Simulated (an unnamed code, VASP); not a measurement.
## GaP in VASP and in the unnamed code

```
CELL_PARAMETERS angstrom
1.98632 1.14680 6.20803
-1.98632 1.14680 6.20803
0.00000 -2.29360 6.20803
ATOMIC_POSITIONS crystal
Ga 0.43598 0.43598 0.43598
Ga 0.56402 0.56402 0.56402
P 0.05804 0.05804 0.05804
P 0.94196 0.94196 0.94196
```

Alike in both runs: task single point; functional LDA; k mesh 9 × 9 × 9; occupations gaussian, width 0.05 eV; no spin polarisation.

|  | VASP | unnamed code |
| --- | --- | --- |
| version | VASP 6.6.1 | unnamed code |
| potentials or method | VASP PAW LDA potentials, release 64 (Ga_d, P) | scalar-relativistic, plane waves, PAW |
| plane-wave cutoff (eV) | 520 | 420 |
| valence electrons in the cell | 36 | 36 |

The unnamed code gave:

```
gap on the k mesh at the Fermi level (eV)                     : 0.52
least direct gap on the mesh (eV)                             : 0.57
pressure (GPa)                                                : -4.6
traceless stress, the component that is largest in VASP (GPa) : 6.79
rms of the force components (eV/Å)                            : 0.307
```

Q: Estimate VASP's values.

A: gap on the k mesh at the Fermi level (eV): 0.52; least direct gap on the mesh (eV): 0.57; pressure (GPa): -4.6; traceless stress, the component that is largest in VASP (GPa): 6.74; rms of the force components (eV/Å): 0.295.

The unnamed code warns that its potentials were made for another functional, while VASP's fit it. LDA's correlation is that of Perdew and Zunger in VASP and of Perdew and Wang (1992) in the unnamed code. Atom by atom the forces differ by 0.018 eV/Å (rms over components).

Cost of the runs:

|  | VASP | unnamed code |
| --- | --- | --- |
| wall time | not given | 8.5 s |
| run on | 1 core | 1 thread |
| processor | Intel Xeon Platinum 8259CL (Skylake/Cascade Lake) | Intel Xeon Platinum 8259CL (Skylake/Cascade Lake) |
| launch command | `mpirun -np 1 vasp_std > vasp.out` | `dft run input.yaml --threads 1 --pin off --max-ram 2048MiB --backend cpu --events-out ev --progress --plain --runs-dir out` |

Each run was timed once on a host shared with other jobs, which can slow it. A time includes anything else that the run computed. The unnamed code was a development build.
